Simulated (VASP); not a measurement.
# Si3S2 (Pm-3m) in VASP: further runs, part 2 of 2

VASP 6.6.1.

## 3. Relaxation of cell and atoms, PBE

This run uses another cell than the first one, of 18.63 Å³/atom.

The input, INCAR:

```
SYSTEM = Si3S2
ALGO = Normal ; EDIFF = 1E-6
EDIFFG = -0.01 ; ENCUT = 600
GGA = PE ; IBRION = 2
ISIF = 3 ; ISMEAR = 0
LASPH = .True. ; LCHARG = .False.
LREAL = .False. ; LWAVE = .False.
NELM = 100 ; NSW = 100
PREC = Accurate ; SIGMA = 0.1
```

The input, KPOINTS:

```
k-points
0
Gamma
  8 8 8
  0 0 0
```

The input, POSCAR:

```
Si3S2
1.0
    4.5329198600      0.0000000000      0.0000000000
    0.0000000000      4.5329198600      0.0000000000
    0.0000000000      0.0000000000      4.5329198600
Si S
3 2
Direct
    0.5000000000      0.0000000000      0.0000000000
    0.0000000000      0.5000000000      0.0000000000
    0.0000000000      0.0000000000      0.5000000000
    0.5000000000      0.5000000000      0.5000000000
    0.0000000000      0.0000000000      0.0000000000
```

Potentials or basis: VASP PAW PBE potentials, release 64 (Si, S).

Launch:

```sh
cat potpaw_PBE.64/Si/POTCAR potpaw_PBE.64/S/POTCAR > POTCAR
mpirun -np 1 vasp_std > vasp.out
```

OUTCAR:

```text
SYSTEM = Si3S2
   EDIFF = 1E-6
   EDIFFG = -0.01
   ENCUT = 600
   GGA = PE
   IBRION = 2
   ISIF = 3
   ISMEAR = 0
   LASPH = .True.
   LREAL = .False.
   NELM = 100
   NSW = 100
   PREC = Accurate

 ion  position               nearest neighbor table
   1  0.500  0.000  0.000-   5 2.27   5 2.27
   2  0.000  0.500  0.000-   5 2.27   5 2.27
   3  0.000  0.000  0.500-   5 2.27   5 2.27
   4  0.500  0.500  0.500-
   5  0.000  0.000  0.000-   1 2.27   2 2.27   3 2.27   3 2.27   2 2.27   1 2.27

  LATTYP: Found a simple cubic cell.
 ALAT       =     4.5329198600

  Lattice vectors:

 A1 = (   4.5329198600,   0.0000000000,   0.0000000000)
 A2 = (   0.0000000000,   4.5329198600,   0.0000000000)
 A3 = (   0.0000000000,   0.0000000000,   4.5329198600)

Analysis of symmetry for initial positions (statically):
=====================================================================
 Subroutine PRICEL returns:
 Original cell was already a primitive cell.

 Routine SETGRP: Setting up the symmetry group for a
 simple cubic supercell.

 Subroutine GETGRP returns: Found 48 space group operations
 (whereof 48 operations were pure point group operations)
 out of a pool of 48 trial point group operations.

The static configuration has the point symmetry O_h .

Analysis of symmetry for dynamics (positions and initial velocities):
=====================================================================
 Subroutine PRICEL returns:
 Original cell was already a primitive cell.

 Routine SETGRP: Setting up the symmetry group for a
 simple cubic supercell.

 Subroutine GETGRP returns: Found 48 space group operations
 (whereof 48 operations were pure point group operations)
 out of a pool of 48 trial point group operations.

The dynamic configuration has the point symmetry O_h .

 Subroutine INISYM returns: Found 48 space group operations
 (whereof 48 operations are pure point group operations),
 and found     1 'primitive' translations

----------------------------------------------------------------------------------------

                                     Primitive cell

  volume of cell :      93.1395
[... 99 lines left out ...]
   IBRION =      2    ionic relax: 0-MD 1-quasi-New 2-CG
   NFREE  =      1    steps in history (QN), initial steepest desc. (CG)
   ISIF   =      3    stress and relaxation
   ISYM   =      2    0-nonsym 1-usesym 2-fastsym
   POTIM  = 0.5000    time-step for ionic-motion
   TEBEG  =    0.0;   TEEND  =   0.0 temperature during run
   PSTRESS=    0.0 pullay stress
   NELECT =      24.0000    total number of electrons
   NUPDOWN=      -1.0000    fix difference up-down
   EMIN   =  10.00;   EMAX   =-10.00  energy-range for DOS
   EFERMI =   0.00;   METHOD = LEGACY
   ISMEAR =     0;   SIGMA  =   0.10  broadening in eV -4-tet -1-fermi 0-gaus
   EFERMI_NEDOS =   21; number of points for ismear=-14 and -15
   IALGO  =     38    algorithm
   IMIX   =      4    mixing-type and parameters
     AMIX     =   0.40;   BMIX     =  1.00
     AMIX_MAG =   1.60;   BMIX_MAG =  1.00
  volume/ion in A,a.u.               =      18.63       125.71
  Fermi-wavevector in a.u.,A,eV,Ry     =   1.041759  1.968639 14.765880  1.085262
  Thomas-Fermi vector in A             =   2.176394
   LORBIT       =      0    0 simple, 1 ext, 2 COOP (PROOUT), +10 PAW based schemes
   GGA     = PE    functional components
   LHFCALC =     F    Hartree Fock is set to
   AEXX    =    0.0000 exact exchange contribution
   IVDW    =     0    specifies the selected vdW correction
   LEPSILON=     F    determine dielectric tensor
   LRPA    =     F    only Hartree local field effects (RPA)
 conjugate gradient relaxation of ions
 non-spin polarized calculation
 Gauss-broadening in eV      SIGMA  =   0.10
  energy-cutoff  :      600.00
  volume of cell :       93.14
 maximum number of plane-waves:      3136
   NGX = 19   NGY = 19   NGZ = 19

--------------------------------------- Ionic step        1  -------------------------------------------

 number of electron      24.0000000 magnetization

 Free energy of the ion-electron system (eV)
  ---------------------------------------------------
  ext. energy  EPLUGINS =         0.00000000
  ---------------------------------------------------
  free energy    TOTEN  =       -19.08282207 eV

  energy without entropy =      -19.05993205  energy(sigma->0) =      -19.07137706

 E-fermi :   6.8592     XC(G=0): -10.0882

 val. band max:        6.8278549733   @ k =   0.5000   0.3750   0.1250
 cond. band min:       6.8597889560   @ k =   0.5000   0.2500   0.1250
 fundamental gap:      0.0319339827
 Fermi energy:         6.8591701660

 k-point     1 :       0.0000    0.0000    0.0000
  band No.  band energies     occupation
      1     -10.1495      2.00000
      2      -5.8142      2.00000
      3      -1.1671      2.00000
      4      -1.1671      2.00000
      5      -1.1671      2.00000
      6       0.8332      2.00000
[... 641 lines left out ...]
--------------------------------------- Ionic step        6  -------------------------------------------

 number of electron      24.0000006 magnetization

 Free energy of the ion-electron system (eV)
  ---------------------------------------------------
  ext. energy  EPLUGINS =         0.00000000
  ---------------------------------------------------
  free energy    TOTEN  =       -19.21838199 eV

  energy without entropy =      -19.19607126  energy(sigma->0) =      -19.20722662

 E-fermi :   5.4986     XC(G=0):  -9.5408

 val. band max:        5.4855150708   @ k =   0.3750   0.1250   0.0000
 cond. band min:       5.5004637955   @ k =   0.5000   0.2500   0.0000
 fundamental gap:      0.0149487247
 Fermi energy:         5.4986265362

 k-point     1 :       0.0000    0.0000    0.0000
  band No.  band energies     occupation
      1     -10.4584      2.00000
      2      -6.7647      2.00000
      3      -1.6595      2.00000
      4      -1.6595      2.00000
      5      -1.6595      2.00000
      6      -0.5343      2.00000
[... 479 lines left out ...]
  FREE ENERGIE OF THE ION-ELECTRON SYSTEM (eV)
  ---------------------------------------------------
  free  energy   TOTEN  =       -19.2183819938 eV

  energy  without entropy=      -19.1960712557  energy(sigma->0) =      -19.20722662

 reached required accuracy - stopping structural energy minimisation
```

OSZICAR:

```text
N       E                     dE             d eps       ncg     rms          rms(c)
DAV:   1     0.885098564930E+02    0.88510E+02   -0.10824E+04  1120   0.141E+03
DAV:   2    -0.129196278244E+02   -0.10143E+03   -0.10007E+03  1560   0.191E+02
DAV:   3    -0.191536811304E+02   -0.62341E+01   -0.61663E+01  1496   0.489E+01
[... 59 lines left out ...]
DAV:   4    -0.192184238847E+02    0.85359E-04   -0.13538E-04  1248   0.728E-02    0.684E-02
DAV:   5    -0.192183856131E+02    0.38272E-04   -0.11408E-04  1288   0.550E-02    0.173E-02
DAV:   6    -0.192183839155E+02    0.16976E-05   -0.81129E-06  1208   0.182E-02    0.895E-03
DAV:   7    -0.192183825082E+02    0.14073E-05   -0.12214E-06   560   0.698E-03    0.324E-03
DAV:   8    -0.192183819938E+02    0.51441E-06   -0.18993E-07   560   0.303E-03
   6 F= -.19218382E+02 E0= -.19207227E+02  d E =-.135560E+00
```

Run time: 1.8 min. Hardware: 1 thread of Intel Xeon Platinum 8488C (Sapphire Rapids), shared host; peak memory 0.23 GiB.

Results:

```yaml
Free_energy: -19.2184 eV
Relaxed_volume: 21.20 Å³/atom
Relaxed_cell: a = 4.733 Å, b = 4.733 Å, c = 4.733 Å, α = 90.00°, β = 90.00°, γ = 90.00°
Space_group_after_relaxing_to_0.1_Å: Pm-3m (No. 221)
Energy_gained_by_relaxing: 27.1 meV/atom
Ionic_steps: 6
Pressure_after_relaxing: 0.0 GPa
Band_gap_on_the_k_mesh: zero (bands 12 and 13 overlap by 1.95 eV)
```

The path:
| step | energy change (eV) | largest force (eV/Å) | pressure (GPa) | volume (Å³) |
| --- | --- | --- | --- | --- |
| 1 | 0.0000 | 0.0000 | 4.38 | 93.14 |
| 2 | -0.1141 | 0.0000 | 1.23 | 100.17 |
| 3 | -0.1309 | 0.0000 | 0.53 | 103.32 |
| 4 | -0.1225 | 0.0000 | -1.15 | 109.83 |
| 5 | -0.1352 | 0.0000 | 0.16 | 105.27 |
| 6 | -0.1356 | 0.0000 | -0.01 | 106.02 |

Final structure:
```yaml
crystal:
  lattice:
    - [4.73297, 0.00000, 0.00000]
    - [0.00000, 4.73297, 0.00000]
    - [0.00000, 0.00000, 4.73297]
  atoms:
    - { symbol: Si, position: [0.50000, 0.00000, 0.00000] }
    - { symbol: Si, position: [0.00000, 0.50000, 0.00000] }
    - { symbol: Si, position: [0.00000, 0.00000, 0.50000] }
    - { symbol: S, position: [0.50000, 0.50000, 0.50000] }
    - { symbol: S, position: [0.00000, 0.00000, 0.00000] }
```

Levels at points of the mesh, in eV from the Fermi level:
```
           k point  band 8  band 9  band 10  band 11  band 12  band 13  band 14  band 15  band 16
(0.00, 0.00, 0.00)   -5.45   -2.50    -2.50    -2.50     1.46     1.46     1.46     2.71     2.71
(0.50, 0.00, 0.00)   -2.93   -2.93    -1.19    -0.45    -0.14     0.81     0.81     0.89     1.09
(0.50, 0.50, 0.00)   -2.94   -2.52    -2.28    -0.68    -0.68    -0.04    -0.04     0.96     1.81
(0.50, 0.50, 0.50)   -4.58   -0.31    -0.31    -0.31     0.79     0.79     0.79     1.07     1.07
```

The gap in the log of VASP goes by the Fermi energy; the results here count the filled bands.